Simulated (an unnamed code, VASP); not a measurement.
EuFe3: VASP beside the unnamed code

Contents of INCAR:

```
SYSTEM = EuFe3
  PREC = Accurate
  ENCUT = 520
  EDIFF = 1E-6
  ISMEAR = 0
  SIGMA = 0.05
  LREAL = .False.
  LASPH = .True.
  NELM = 150
  ALGO = Normal
  ISIF = 2
  LWAVE = .False.
  LCHARG = .False.
  ISPIN = 2
  MAGMOM = 7.11 -2.66 -2.66 -2.66
  LORBIT = 11
  LMAXMIX = 6
  GGA = PE
  NBANDS = 32
```

KPOINTS

```
Automatic mesh
0
Gamma
  8 8 8
  0 0 0
```

File POSCAR:

```
EuFe3
1.0
    3.8888120673      0.0000000000      0.0000000000
    0.0000000000      3.8888120673      0.0000000000
    0.0000000000      0.0000000000      3.8888120673
Eu Fe
1 3
Direct
    0.0000000000      0.0000000000      0.0000000000
    0.0000000000      0.5000000000      0.5000000000
    0.5000000000      0.5000000000      0.0000000000
    0.5000000000      0.0000000000      0.5000000000
```

Input for the unnamed code:

```yaml
crystal:
  lattice:
    - [3.8888120673, 0.0, 0.0]
    - [0.0, 3.8888120673, 0.0]
    - [0.0, 0.0, 3.8888120673]
  atoms:
    - { symbol: Eu, position: [0.0, 0.0, 0.0], spin: 7.11 }
    - { symbol: Fe, position: [0.0, 0.5, 0.5], spin: -2.66 }
    - { symbol: Fe, position: [0.5, 0.5, 0.0], spin: -2.66 }
    - { symbol: Fe, position: [0.5, 0.0, 0.5], spin: -2.66 }
basis:
  ecutwfc: 420
  ecutrho_ratio: 4
kpoints:
  mp_grid: { grid: [8, 8, 8] }
hamiltonian:
  xc: pbe
scf:
  occupations: { method: gaussian, width: 0.05 }
output:
  forces: true
  stress: true
  eigenvalues: true
  populations: true
magnetization:
  spin_polarized: true
```

Alike in both runs: task single point; functional PBE; k mesh 8 × 8 × 8; occupations gaussian, width 0.05 eV; collinear spin.

|  | VASP | unnamed code |
| --- | --- | --- |
| version | VASP 6.6.1 | unnamed code |
| potentials or method | VASP PAW PBE potentials, release 64 (Eu, Fe) | scalar-relativistic, plane waves, PAW |
| plane-wave cutoff (eV) | 520 | 420 |
| valence electrons in the cell | 41 | 65 |

The unnamed code gave:

| Property | Result |
| --- | --- |
| gap on the k mesh at the Fermi level (eV) | none |
| pressure (GPa) | 5.9 |
| net moment per atom (μB) | 0.07 |
| size of the moment on the site where the two differ most (μB) | 2.40 |

Question: Estimate VASP's values.

Answer: gap on the k mesh at the Fermi level (eV): none; pressure (GPa): 6.0; net moment per atom (μB): 0.06; size of the moment on the site where the two differ most (μB): 2.37.

Site moments also hang on the region over which each program counts them. A gap of «none» marks a metal or a gap that the smearing closes. The functional is the same, so the differences come from potentials, cutoffs and numerics. VASP's potentials hold 41 valence electrons a cell and the unnamed code's 65, so a difference there can come from the potentials and not from the codes. The unnamed code's warnings: given moment on shells.

Neither program's run includes spin-orbit coupling.

Run times:

- unnamed code: 13 s of wall time on 2 threads of an Arm Neoverse V2, started by `dft run input.yaml --threads 2 --pin off --max-ram 2662MiB --backend cpu --events-out ev --progress --plain --runs-dir out`.

Each run was timed once on a shared host, so it is rough. A time includes anything else that the run computed. The unnamed code was a development build.
